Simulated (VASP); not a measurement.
# Ru19Rh in VASP: single point with PBEsol

Aim: the single point of Ru19Rh with PBEsol.

Everything below comes from runs of VASP 6.6.1. Logs are shortened: lines on timing, memory, paths and dates and some standing lists are left out, and cuts for length are marked.

### 1 The cell of the first run

The cell holds a slab with vacuum, 20 atoms: a = 5.380 Å, b = 5.380 Å, c = 20.501 Å, α = 90.00°, β = 90.00°, γ = 120.00°.

### 2 Single point, PBEsol

Input file INCAR:

```
SYSTEM = Ru19Rh
PREC = Accurate ; ENCUT = 400
EDIFF = 1E-6 ; ISMEAR = 1
SIGMA = 0.1 ; LREAL = .False.
LASPH = .True. ; NELM = 120
ALGO = Normal ; ISIF = 2
LWAVE = .False. ; LCHARG = .False.
LDIPOL = .True. ; IDIPOL = 3
DIPOL = 0.5 0.5 0.500 ; GGA = PS
NBANDS = 156 ; GGA_COMPAT = .False.
NELMDL = -8
```

Input file KPOINTS:

```
Automatic mesh
0
Gamma
  9 9 1
  0 0 0
```

Input file POSCAR:

```
Ru19Rh
1.0
    5.3804381914      0.0000000000      0.0000000000
   -2.6902190957      4.6595961572      0.0000000000
    0.0000000000      0.0000000000     20.5006922846
Ru Rh
19 1
Direct
    0.1666666667      0.3333333333      0.2954087705
    0.1681098620      0.8340549310      0.2957618174
    0.6659450690      0.3318901380      0.2957618174
    0.6659450690      0.8340549310      0.2957618174
    0.3331052040      0.1668947960      0.3949801639
    0.3331052040      0.6662104079      0.3949801639
    0.8337895921      0.1668947960      0.3949801639
    0.8333333333      0.6666666667      0.3960516947
    0.1681503911      0.8340751956      0.4999999995
    0.6659248044      0.3318496089      0.4999999995
    0.6659248044      0.8340751956      0.4999999995
    0.3331052038      0.1668947962      0.6050198368
    0.3331052038      0.6662104076      0.6050198368
    0.8337895924      0.1668947962      0.6050198368
    0.8333333333      0.6666666667      0.6039483050
    0.1666666667      0.3333333333      0.7045912307
    0.1681098590      0.8340549295      0.7042381822
    0.6659450705      0.3318901410      0.7042381822
    0.6659450705      0.8340549295      0.7042381822
    0.1666666667      0.3333333333      0.5000000002
```

Potentials or basis: VASP PAW PBE potentials, release 64 (Ru_pv, Rh_pv).

Run with:

```
$ cat potpaw_PBE.64/Ru_pv/POTCAR potpaw_PBE.64/Rh_pv/POTCAR > POTCAR
$ mpirun -np 1 vasp_std > vasp.out
```

OUTCAR:

```text
SYSTEM = Ru19Rh
   PREC = Accurate
   ENCUT = 400
   EDIFF = 1E-6
   ISMEAR = 1
   LREAL = .False.
   LASPH = .True.
   NELM = 120
   ISIF = 2
   GGA = PS
   NELMDL = -8

 ion  position               nearest neighbor table
   1  0.167  0.333  0.295-   6 2.56   5 2.56   7 2.56   2 2.69   3 2.69   4 2.69   4 2.69   2 2.69
                             3 2.69
   2  0.168  0.834  0.296-   5 2.56   6 2.56   8 2.58   3 2.68   4 2.68   1 2.69   1 2.69   3 2.70
                             4 2.70
   3  0.666  0.332  0.296-   5 2.56   7 2.56   8 2.58   4 2.68   2 2.68   1 2.69   1 2.69   2 2.70
                             4 2.70
   4  0.666  0.834  0.296-   7 2.56   6 2.56   8 2.58   3 2.68   2 2.68   1 2.69   1 2.69   3 2.70
                             2 2.70
   5  0.333  0.167  0.395-   2 2.56   3 2.56   1 2.56   9 2.65  10 2.65  20 2.65   6 2.69   7 2.69
                             8 2.69   8 2.69   6 2.69   7 2.69
   6  0.333  0.666  0.395-   4 2.56   2 2.56   1 2.56  11 2.65   9 2.65  20 2.65   7 2.69   5 2.69
                             8 2.69   8 2.69   5 2.69   7 2.69
   7  0.834  0.167  0.395-   4 2.56   3 2.56   1 2.56  11 2.65  10 2.65  20 2.65   6 2.69   5 2.69
                             8 2.69   8 2.69   6 2.69   5 2.69
   8  0.833  0.667  0.396-   4 2.58   3 2.58   2 2.58  10 2.64  11 2.64   9 2.64   7 2.69   6 2.69
                             5 2.69   5 2.69   7 2.69   6 2.69
   9  0.168  0.834  0.500-   8 2.64  15 2.64   5 2.65   6 2.65  12 2.65  13 2.65  10 2.68  11 2.68
[... 9 lines left out ...]
  14  0.834  0.167  0.605-  19 2.56  18 2.56  16 2.56  11 2.65  10 2.65  20 2.65  13 2.69  12 2.69
                            15 2.69  15 2.69  13 2.69  12 2.69
  15  0.833  0.667  0.604-  19 2.58  18 2.58  17 2.58  10 2.64  11 2.64   9 2.64  14 2.69  13 2.69
                            12 2.69  12 2.69  14 2.69  13 2.69
  16  0.167  0.333  0.705-  12 2.56  13 2.56  14 2.56  17 2.69  18 2.69  19 2.69  19 2.69  17 2.69
                            18 2.69
  17  0.168  0.834  0.704-  12 2.56  13 2.56  15 2.58  18 2.68  19 2.68  16 2.69  16 2.69  18 2.70
                            19 2.70
  18  0.666  0.332  0.704-  12 2.56  14 2.56  15 2.58  17 2.68  19 2.68  16 2.69  16 2.69  17 2.70
                            19 2.70
  19  0.666  0.834  0.704-  14 2.56  13 2.56  15 2.58  18 2.68  17 2.68  16 2.69  16 2.69  18 2.70
                            17 2.70
  20  0.167  0.333  0.500-   6 2.65   5 2.65   7 2.65  12 2.65  13 2.65  14 2.65   9 2.69  10 2.69
                            11 2.69  11 2.69   9 2.69  10 2.69

  LATTYP: Found a hexagonal cell.
 ALAT       =     5.3804381914
 C/A-ratio  =     3.8102272632

  Lattice vectors:

 A1 = (   5.3804381914,   0.0000000000,   0.0000000000)
 A2 = (  -2.6902190957,   4.6595961572,   0.0000000000)
 A3 = (   0.0000000000,   0.0000000000,  20.5006922846)

Analysis of symmetry for initial positions (statically):
=====================================================================
 Subroutine PRICEL returns:
 Original cell was already a primitive cell.

[... 168 lines left out ...]
  Fermi-wavevector in a.u.,A,eV,Ry     =   1.338645  2.529672 24.381242  1.791971
  Thomas-Fermi vector in A             =   2.467099
   LORBIT       =      0    0 simple, 1 ext, 2 COOP (PROOUT), +10 PAW based schemes
   GGA     = PS    functional components
   LHFCALC =     F    Hartree Fock is set to
   AEXX    =    0.0000 exact exchange contribution
   IVDW    =     0    specifies the selected vdW correction
   LEPSILON=     F    determine dielectric tensor
   LRPA    =     F    only Hartree local field effects (RPA)
 non-spin polarized calculation
 Methfessel and Paxton  Order N= 1 SIGMA  =   0.10
  energy-cutoff  :      400.00
  volume of cell :      513.97
 maximum number of plane-waves:      9363
 NGX is ok and might be reduce to    36

 dipolmoment           0.000000      0.000000     -0.000000 electrons x Angstroem

 number of electron     281.0000022 magnetization

 dipolmoment           0.000000      0.000000      0.000000 electrons x Angstroem

 Free energy of the ion-electron system (eV)
  ---------------------------------------------------
  ext. energy  EPLUGINS =         0.00000000
  ---------------------------------------------------
  free energy    TOTEN  =      -191.82139619 eV

  energy without entropy =     -191.81953272  energy(sigma->0) =     -191.82077504

 E-fermi :   4.3979     XC(G=0):  -8.4054

 val. band max:        4.3976265024   @ k =   0.2222   0.2222   0.0000
 cond. band min:       4.4111474666   @ k =   0.1111   0.1111   0.0000
 fundamental gap:      0.0135209642
 Fermi energy:         4.3978970294

 k-point     1 :       0.0000    0.0000    0.0000
  band No.  band energies     occupation
      1     -42.5976      2.00000
      2     -42.5602      2.00000
      3     -42.5602      2.00000
      4     -39.3111      2.00000
      5     -39.3111      2.00000
      6     -39.3064      2.00000
[... 1849 lines left out ...]
    151       5.0770     -0.00000
    152       5.0894     -0.00000
 [bands above 152 left out]

------------------------ aborting loop because EDIFF is reached ----------------------------------------

 vacuum level on the upper side and lower side of the slab       (xc-potential included)        -0.280        -0.280

  FORCE on cell =-STRESS in cart. coord.  units (eV):
  Direction    XX          YY          ZZ          XY          YZ          ZX
  --------------------------------------------------------------------------------------
  -------------------------------------------------------------------------------------
  Total      -13.7613128    -13.7613128     -1.5323400      0.0000000     -0.0000000      0.0000000
  in kB      -42.8978966    -42.8978966     -4.7767365      0.0000000     -0.0000000      0.0000000
  external PRESSURE =     -30.1908432 kB  Pullay stress =       0.0000000 kB

 VOLUME and BASIS-vectors are now :
 -----------------------------------------------------------------------------
  energy-cutoff  :      400.00
  volume of cell :      513.97
      direct lattice vectors                 reciprocal lattice vectors
     5.380438191  0.000000000  0.000000000     0.185858468  0.107305437  0.000000000
    -2.690219096  4.659596157  0.000000000     0.000000000  0.214610873  0.000000000
     0.000000000  0.000000000 20.500692285     0.000000000  0.000000000  0.048778841

 POSITION                                       TOTAL-FORCE (eV/Angst)
 -----------------------------------------------------------------------------------
      0.00000      1.55320      6.05608         0.000000      0.000000     -0.012067
     -1.33929      3.88636      6.06332         0.000494      0.000285     -0.013559
      2.69022      1.54647      6.06332         0.000000     -0.000571     -0.013559
      1.33929      3.88636      6.06332        -0.000494      0.000285     -0.013559
      1.34327      0.77766      8.09737        -0.000266      0.000153      0.014480
      0.00000      3.10427      8.09737         0.000000     -0.000307      0.014480
[... 12 lines left out ...]
      1.33929      3.88636     14.43737        -0.000494      0.000285      0.013559
      0.00000      1.55320     10.25035         0.000000      0.000000      0.000000
 -----------------------------------------------------------------------------------
    total drift:                                0.000002     -0.000001      0.000113

  FREE ENERGIE OF THE ION-ELECTRON SYSTEM (eV)
  ---------------------------------------------------
  free  energy   TOTEN  =      -191.8213961928 eV

  energy  without entropy=     -191.8195327199  energy(sigma->0) =     -191.82077504

 vacuum level on the upper side and lower side of the slab         9.232         9.232
```

OSZICAR:

```text
N       E                     dE             d eps       ncg     rms          rms(c)
DAV:   1     0.293778416985E+04    0.29378E+04   -0.16018E+05  4744   0.151E+03
DAV:   2    -0.508931523895E+02   -0.29887E+04   -0.29182E+04  3904   0.500E+02
DAV:   3    -0.196692888318E+03   -0.14580E+03   -0.14056E+03  5608   0.908E+01
[... 22 lines left out ...]
DAV:  26    -0.191821281677E+03   -0.25045E-03   -0.18741E-05  3480   0.104E-02    0.892E-03
DAV:  27    -0.191821365621E+03   -0.83944E-04   -0.49492E-06  2912   0.478E-03    0.649E-03
DAV:  28    -0.191821390533E+03   -0.24911E-04   -0.30072E-06  2928   0.666E-03    0.159E-03
DAV:  29    -0.191821395381E+03   -0.48485E-05   -0.48734E-07  2384   0.211E-03    0.717E-04
DAV:  30    -0.191821396193E+03   -0.81155E-06   -0.10937E-07  2328   0.912E-04
   1 F= -.19182140E+03 E0= -.19182078E+03  d E =-.186347E-02
```

stdout:

```text
POSCAR found type information on POSCAR RuRh
 POSCAR found :  2 types and      20 ions
 scaLAPACK will be used
 -----------------------------------------------------------------------------
|                                                                             |
|                                                                             |
|     You have a (more or less) 'large supercell' and for larger cells it     |
|     might be more efficient to use real-space projection operators.         |
|     Therefore, try LREAL= Auto in the INCAR file.                           |
|     Mind: For very accurate calculation, you might also keep the            |
|     reciprocal projection scheme (i.e. LREAL=.FALSE.).                      |
|                                                                             |
 -----------------------------------------------------------------------------

 -----------------------------------------------------------------------------
|                                                                             |
|                                                                             |
|     You enforced a specific xc type in the INCAR file but a different       |
|     I HOPE YOU KNOW WHAT YOU ARE DOING!                                     |
|                                                                             |
 -----------------------------------------------------------------------------

 LDA part: xc-table for (Slater+PW92), standard interpolation
 POSCAR, INCAR and KPOINTS ok, starting setup
 FFT: planning ... GRIDC
 FFT: planning ... GRID_SOFT
 FFT: planning ... GRID
 WAVECAR not read
 entering main loop
```

It took 69 min on 1 thread of Intel Xeon 8259CL, shared host; peak memory 0.73 GiB.

What came out:

```
Free energy            : -191.8214 eV
Largest force          : 0.014 eV/Å
Band gap on the k mesh : zero (an odd number of electrons rules out a gap without spin polarisation)
```

Forces on the atoms (eV/Å):
```
Ru   0.000  0.000 -0.012
Ru   0.000  0.000 -0.014
Ru   0.000 -0.001 -0.014
Ru   0.000  0.000 -0.014
Ru   0.000  0.000  0.014
Ru   0.000  0.000  0.014
Ru   0.000  0.000  0.014
Ru   0.000  0.000  0.010
Ru  -0.006 -0.004  0.000
Ru   0.000  0.007  0.000
Ru   0.006 -0.004  0.000
Ru   0.000  0.000 -0.014
Ru   0.000  0.000 -0.014
Ru   0.000  0.000 -0.014
Ru   0.000  0.000 -0.010
Ru   0.000  0.000  0.012
Ru   0.000  0.000  0.014
Ru   0.000 -0.001  0.014
Ru   0.000  0.000  0.014
Rh   0.000  0.000  0.000
```

Levels at points of the mesh, in eV from the Fermi level:
```
           k point  band 138  band 139  band 140  band 141  band 142  band 143  band 144  band 145
(0.00, 0.00, 0.00)      0.63      0.66      0.66      0.86      0.86      0.92      1.12      1.12
```

Caveat: the PAW data sets were made with another functional, which shifts forces and pressure a little.
